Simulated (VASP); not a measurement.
A run of VASP 6.6.1 is set up as follows.

INCAR

```
PREC = Accurate ; ENCUT = 600
EDIFF = 1E-6 ; ISMEAR = 0
SIGMA = 0.15 ; LREAL = F
LASPH = T ; NELM = 120
ALGO = Normal ; ISIF = 2
LWAVE = F ; LCHARG = F
GGA = PE ; NBANDS = 9
GGA_COMPAT = F
```

KPOINTS

```
Automatic mesh
0
Gamma
  5 5 5
```

The input POSCAR:

```
BeH2
1.0
    2.6018592626      0.0000000025      0.0000000000
   -1.3009296335      2.2532762172      0.0000000000
    0.0000000000      0.0000000000      2.4609230605
Be H
1 2
Direct
    0.0000000000      0.0000000000      0.0000000000
    0.3333333333      0.6666666667      0.5000000000
    0.6666666667      0.3333333333      0.5000000000
```

Potentials or basis: VASP PAW PBE potentials, release 64 (Be, H).

Launch:

```sh
$ cat potpaw_PBE.64/Be/POTCAR potpaw_PBE.64/H/POTCAR > POTCAR
$ mpirun -np 1 vasp_std > vasp.out
```

(1) Estimate the pressure.

(2) Predict the band gap on the k mesh.

Answers

(1) -0.3 GPa.

(2) zero (band 2 reaches 13.03 eV, above the bottom of band 3 at 5.07 eV).

Caveat: the k points lie up to 0.56 Å⁻¹ apart.

Run time: the PBE single point behind this (3 atoms in its input) needed 3.8 s of wall time on one MPI rank of Intel Xeon 8259CL. The host was shared with other jobs.
